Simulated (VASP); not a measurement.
# CrO2 in VASP: single point with r2SCAN

Aim: the single point of CrO2 with r2SCAN.

Everything below comes from runs of VASP 6.6.1. Logs are shortened: lines on timing, memory, paths and dates and some standing lists are left out, and cuts for length are marked.

**1. The cell of the first run**

The cell holds a slab with vacuum, 3 atoms: a = 2.599 Å, b = 2.599 Å, c = 28.815 Å, α = 90.00°, β = 90.00°, γ = 120.00°.

**2. Single point, r2SCAN**

File POSCAR:

```
CrO2
1.0
    2.5992216588      0.0000000000      0.0000000000
   -1.2996108294      2.2509919866      0.0000000000
    0.0000000000      0.0000000000     28.8147732808
Cr O
1 2
Direct
    0.3333333333      0.6666666667      0.3123397818
    0.6666666667      0.3333333333      0.3520775872
    0.6666666667      0.3333333333      0.2726019764
```

File INCAR.step1:

```
SYSTEM = CrO2
ALGO = Normal ; DIPOL = 0.5 0.5 0.312
EDIFF = 1E-5 ; ENCUT = 580
GGA = PE ; GGA_COMPAT = .False.
IDIPOL = 3 ; ISMEAR = 0
LASPH = .True. ; LCHARG = .False.
LDIPOL = .True. ; LREAL = .False.
LWAVE = .True. ; NBANDS = 20
NELM = 120 ; NELMDL = -8
PREC = Accurate ; SIGMA = 0.01
```

File INCAR.step2:

```
SYSTEM = CrO2
ALGO = Normal ; DIPOL = 0.5 0.5 0.312
EDIFF = 1E-6 ; ENCUT = 580
GGA_COMPAT = .False. ; IDIPOL = 3
ISIF = 2 ; ISMEAR = 0
ISTART = 1 ; LASPH = .True.
LCHARG = .True. ; LDIPOL = .True.
LELF = .True. ; LMIXTAU = .True.
LREAL = .False. ; LVACPOTAV = .True.
LVHAR = .True. ; LWAVE = .False.
METAGGA = R2SCAN ; NBANDS = 20
NELM = 120 ; PREC = Accurate
SIGMA = 0.01
```

File KPOINTS:

```
k-points
0
Gamma
  12 12 1
  0 0 0
```

Potentials or basis: VASP PAW PBE potentials, release 64 (Cr_sv, O).

Command:

```console
$ cat potpaw_PBE.64/Cr_sv/POTCAR potpaw_PBE.64/O/POTCAR > POTCAR
$ cp INCAR.step1 INCAR
$ mpirun -np 1 vasp_std > vasp.out
$ cp INCAR.step2 INCAR
$ mpirun -np 1 vasp_std > vasp.out
```

OUTCAR:

```text
SYSTEM = CrO2
   EDIFF = 1E-6
   ENCUT = 580
   ISIF = 2
   ISMEAR = 0
   ISTART = 1
   LASPH = .True.
   LREAL = .False.
   METAGGA = R2SCAN
   NELM = 120
   PREC = Accurate

 ion  position               nearest neighbor table
   1  0.333  0.667  0.312-   2 1.89   3 1.89   2 1.89   3 1.89   2 1.89   3 1.89
   2  0.667  0.333  0.352-   1 1.89   1 1.89   1 1.89
   3  0.667  0.333  0.273-   1 1.89   1 1.89   1 1.89

  LATTYP: Found a hexagonal cell.
 ALAT       =     2.5992216588
 C/A-ratio  =    11.0859238123

  Lattice vectors:

 A1 = (   2.5992216588,   0.0000000000,   0.0000000000)
 A2 = (  -1.2996108294,   2.2509919866,   0.0000000000)
 A3 = (   0.0000000000,   0.0000000000,  28.8147732808)

Analysis of symmetry for initial positions (statically):
=====================================================================
 Subroutine PRICEL returns:
 Original cell was already a primitive cell.

 Routine SETGRP: Setting up the symmetry group for a
 hexagonal supercell.

 Subroutine GETGRP returns: Found 12 space group operations
 (whereof  6 operations were pure point group operations)
 out of a pool of 24 trial point group operations.

The static configuration has the point symmetry C_3v.
 The point group associated with its full space group is D_3h.

Analysis of symmetry for dynamics (positions and initial velocities):
=====================================================================
 Subroutine PRICEL returns:
 Original cell was already a primitive cell.

 Routine SETGRP: Setting up the symmetry group for a
 hexagonal supercell.

 Subroutine GETGRP returns: Found 12 space group operations
 (whereof  6 operations were pure point group operations)
 out of a pool of 24 trial point group operations.

The dynamic configuration has the point symmetry C_3v.
 The point group associated with its full space group is D_3h.

 Subroutine INISYM returns: Found 12 space group operations
 (whereof  6 operations are pure point group operations),
 and found     1 'primitive' translations

----------------------------------------------------------------------------------------

                                     Primitive cell

  volume of cell :     168.5903

  direct lattice vectors                    reciprocal lattice vectors
     2.599221659  0.000000000  0.000000000     0.384730558  0.222124291  0.000000000
    -1.299610829  2.250991987  0.000000000     0.000000000  0.444248583  0.000000000
     0.000000000  0.000000000 28.814773281     0.000000000  0.000000000  0.034704420

  length of vectors
     2.599221659  2.599221659 28.814773281     0.444248583  0.444248583  0.034704420

  position of ions in fractional coordinates (direct lattice)
     0.333333333  0.666666667  0.312339782
     0.666666667  0.333333333  0.352077587
     0.666666667  0.333333333  0.272601976

  ion indices of the primitive-cell ions
   primitive index   ion index
                 1           1
                 2           2
                 3           3

----------------------------------------------------------------------------------------

 KPOINTS: k-points

Automatic generation of k-mesh.
 Grid dimensions read from file:
 generate k-points for:   12   12    1

 Generating k-lattice:

  Cartesian coordinates                     Fractional coordinates (reciprocal lattice)
     0.032060880  0.018510358  0.000000000     0.083333333  0.000000000  0.000000000
     0.000000000  0.037020715  0.000000000     0.000000000  0.083333333  0.000000000
     0.000000000  0.000000000  0.034704420     0.000000000  0.000000000  1.000000000

  Length of vectors
     0.037020715  0.037020715  0.034704420

  Shift w.r.t. Gamma in fractional coordinates (k-lattice)
     0.000000000  0.000000000  0.000000000

 Subroutine IBZKPT returns following result:
 ===========================================

 Found     19 irreducible k-points:

 Following reciprocal coordinates:
            Coordinates               Weight
  0.000000  0.000000  0.000000      1.000000
  0.083333 -0.000000  0.000000      6.000000
  0.166667 -0.000000  0.000000      6.000000
  0.250000 -0.000000  0.000000      6.000000
  0.333333 -0.000000  0.000000      6.000000
  0.416667 -0.000000  0.000000      6.000000
[... 11 lines left out ...]
  0.333333  0.250000  0.000000     12.000000
  0.333333  0.333333  0.000000      2.000000
   k-points           NKPTS =     19   k-points in BZ     NKDIM =     19   number of bands    NBANDS=     20
   number of dos      NEDOS =    301   number of ions     NIONS =      3
   total plane-waves  NPLWV =  96000
   dimension x,y,z NGX =    20 NGY =   20 NGZ =  240
   dimension x,y,z NGXF=    40 NGYF=   40 NGZF=  480
   ions per type =               1   2
   NGX,Y,Z   is equivalent  to a cutoff of  12.79, 12.79, 13.85 a.u.
   NGXF,Y,Z  is equivalent  to a cutoff of  25.58, 25.58, 27.69 a.u.
 SYSTEM =  CrO2
   PREC   = accura    normal or accurate (medium, high low for compatibility)
   ISTART =      1    job   : 0-new  1-cont  2-samecut
   ICHARG =      0    charge: 1-file 2-atom 10-const
   ISPIN  =      1    spin polarized calculation?
   LNONCOLLINEAR =      F non collinear calculations
   LSORBIT =      F    spin-orbit coupling
   LASPH  =      T    aspherical Exc in radial PAW
   ENCUT  =  580.0 eV  42.63 Ry    6.53 a.u.   5.10  5.10 56.58*2*pi/ulx,y,z
   NELM   =    120;   NELMIN=  2; NELMDL=  0     # of ELM steps
   EDIFF  = 0.1E-05   stopping-criterion for ELM
   LREAL  =      F    real-space projection
   EDIFFG = 0.1E-04   stopping-criterion for IOM
   NSW    =      0    number of steps for IOM
   IBRION =     -1    ionic relax: 0-MD 1-quasi-New 2-CG
   NFREE  =      0    steps in history (QN), initial steepest desc. (CG)
   ISIF   =      2    stress and relaxation
   ISYM   =      2    0-nonsym 1-usesym 2-fastsym
   POTIM  = 0.5000    time-step for ionic-motion
   TEBEG  =    0.0;   TEEND  =   0.0 temperature during run
   PSTRESS=    0.0 pullay stress
   NELECT =      26.0000    total number of electrons
   NUPDOWN=      -1.0000    fix difference up-down
   EMIN   =  10.00;   EMAX   =-10.00  energy-range for DOS
   EFERMI =   0.00;   METHOD = LEGACY
   ISMEAR =     0;   SIGMA  =   0.01  broadening in eV -4-tet -1-fermi 0-gaus
   EFERMI_NEDOS =   21; number of points for ismear=-14 and -15
   IALGO  =     38    algorithm
   IMIX   =      4    mixing-type and parameters
     AMIX     =   0.40;   BMIX     =  1.00
     AMIX_MAG =   1.60;   BMIX_MAG =  1.00
  volume/ion in A,a.u.               =      56.20       379.23
  Fermi-wavevector in a.u.,A,eV,Ry     =   0.877920  1.659029 10.486611  0.770744
  Thomas-Fermi vector in A             =   1.997935
   LORBIT       =      0    0 simple, 1 ext, 2 COOP (PROOUT), +10 PAW based schemes
   METAGGA = R2SCAN    functional components
   LHFCALC =     F    Hartree Fock is set to
   AEXX    =    0.0000 exact exchange contribution
   IVDW    =     0    specifies the selected vdW correction
   LEPSILON=     F    determine dielectric tensor
   LRPA    =     F    only Hartree local field effects (RPA)
 non-spin polarized calculation
 Gauss-broadening in eV      SIGMA  =   0.01
  energy-cutoff  :      580.00
  volume of cell :      168.59
 maximum number of plane-waves:      5386
   NGX = 11   NGY = 11   NGZ =113

 dipolmoment           0.000000      0.000000      0.000000 electrons x Angstroem

 number of electron      26.0000004 magnetization

 dipolmoment           0.000000      0.000000     -0.000000 electrons x Angstroem

 Free energy of the ion-electron system (eV)
  ---------------------------------------------------
  ext. energy  EPLUGINS =         0.00000000
  ---------------------------------------------------
  free energy    TOTEN  =       -32.44312860 eV

  energy without entropy =      -32.44312860  energy(sigma->0) =      -32.44312860

 E-fermi :  -5.0576     XC(G=0):  -2.2836

 val. band max:       -5.1845191863   @ k =   0.0000   0.0000   0.0000
 cond. band min:      -4.7674592261   @ k =   0.3333   0.3333   0.0000
 fundamental gap:      0.4170599601
 Fermi energy:        -5.0576134061

 k-point     1 :       0.0000    0.0000    0.0000
  band No.  band energies     occupation
      1     -81.1103      2.00000
      2     -51.1504      2.00000
      3     -50.9631      2.00000
      4     -50.9631      2.00000
      5     -27.0143      2.00000
      6     -25.1578      2.00000
[... 12 lines left out ...]
     19       2.4434      0.00000
     20       2.4536      0.00000

 k-point     2 :       0.0833   -0.0000    0.0000
  band No.  band energies     occupation
      1     -81.1032      2.00000
      2     -51.1403      2.00000
      3     -51.0090      2.00000
      4     -50.9728      2.00000
      5     -26.9103      2.00000
      6     -25.1360      2.00000
[... 12 lines left out ...]
     19       2.6584      0.00000
     20       2.6646      0.00000

 k-point     3 :       0.1667   -0.0000    0.0000
  band No.  band energies     occupation
      1     -81.0836      2.00000
      2     -51.1346      2.00000
      3     -51.1128      2.00000
      4     -50.9994      2.00000
      5     -26.6235      2.00000
      6     -25.0750      2.00000
[... 12 lines left out ...]
     19       3.2696      0.00000
     20       3.3260      0.00000

 k-point     4 :       0.2500   -0.0000    0.0000
  band No.  band energies     occupation
      1     -81.0567      2.00000
      2     -51.3037      2.00000
      3     -51.0751      2.00000
      4     -51.0356      2.00000
      5     -26.2231      2.00000
      6     -24.9880      2.00000
[... 314 lines left out ...]
 k-point    18 :       0.3333    0.2500    0.0000
  band No.  band energies     occupation
      1     -80.9927      2.00000
      2     -51.5177      2.00000
      3     -51.3024      2.00000
      4     -50.9856      2.00000
      5     -25.2424      2.00000
      6     -24.7355      2.00000
[... 12 lines left out ...]
     19       9.6639      0.00000
     20       9.7336      0.00000

 k-point    19 :       0.3333    0.3333    0.0000
  band No.  band energies     occupation
      1     -80.9890      2.00000
      2     -51.4717      2.00000
      3     -51.3763      2.00000
      4     -50.9806      2.00000
      5     -25.1875      2.00000
      6     -24.7160      2.00000
[... 12 lines left out ...]
     19      11.1802      0.00000
     20      11.2334      0.00000

------------------------ aborting loop because EDIFF is reached ----------------------------------------

 vacuum level on the upper side and lower side of the slab       (xc-potential included)        -0.017        -0.016

  FORCE on cell =-STRESS in cart. coord.  units (eV):
  Direction    XX          YY          ZZ          XY          YZ          ZX
  --------------------------------------------------------------------------------------
  -------------------------------------------------------------------------------------
  Total       -0.2118126     -0.2118126     -0.2546418      0.0000000      0.0000000      0.0000000
  in kB       -2.0129354     -2.0129354     -2.4199576      0.0000000      0.0000000      0.0000000
  external PRESSURE =      -2.1486094 kB  Pullay stress =       0.0000000 kB

 VOLUME and BASIS-vectors are now :
 -----------------------------------------------------------------------------
  energy-cutoff  :      580.00
  volume of cell :      168.59
      direct lattice vectors                 reciprocal lattice vectors
     2.599221659  0.000000000  0.000000000     0.384730558  0.222124291  0.000000000
    -1.299610829  2.250991987  0.000000000     0.000000000  0.444248583  0.000000000
     0.000000000  0.000000000 28.814773281     0.000000000  0.000000000  0.034704420

 POSITION                                       TOTAL-FORCE (eV/Angst)
 -----------------------------------------------------------------------------------
     -0.00000      1.50066      9.00000        -0.000000      0.000000      0.000000
      1.29961      0.75033     10.14504        -0.000000     -0.000000      0.028334
      1.29961      0.75033      7.85496         0.000000     -0.000000     -0.028334
 -----------------------------------------------------------------------------------
    total drift:                               -0.000001      0.000000     -0.000062

  FREE ENERGIE OF THE ION-ELECTRON SYSTEM (eV)
  ---------------------------------------------------
  free  energy   TOTEN  =       -32.4431285971 eV

  energy  without entropy=      -32.4431285971  energy(sigma->0) =      -32.44312860

 vacuum level on the upper side and lower side of the slab         2.375         2.375
```

Run time: 10 min. Hardware: 1 thread of Intel Xeon Platinum 8259CL at 2.50GHz (Skylake/Cascade Lake), shared host; peak memory 0.37 GiB.

What came out:

```
Free energy                            : -32.4431 eV
Largest force                          : 0.028 eV/Å
Band gap on the k mesh                 : 0.42 eV (least direct gap 1.69 eV)
Ionisation potential of the upper face : 7.56 eV
```

Forces on the atoms (eV/Å):
```
Cr   0.000  0.000  0.000
O    0.000  0.000  0.028
O    0.000  0.000 -0.028
```

Caveat: the PAW data sets were made with another functional, which shifts forces and pressure a little.
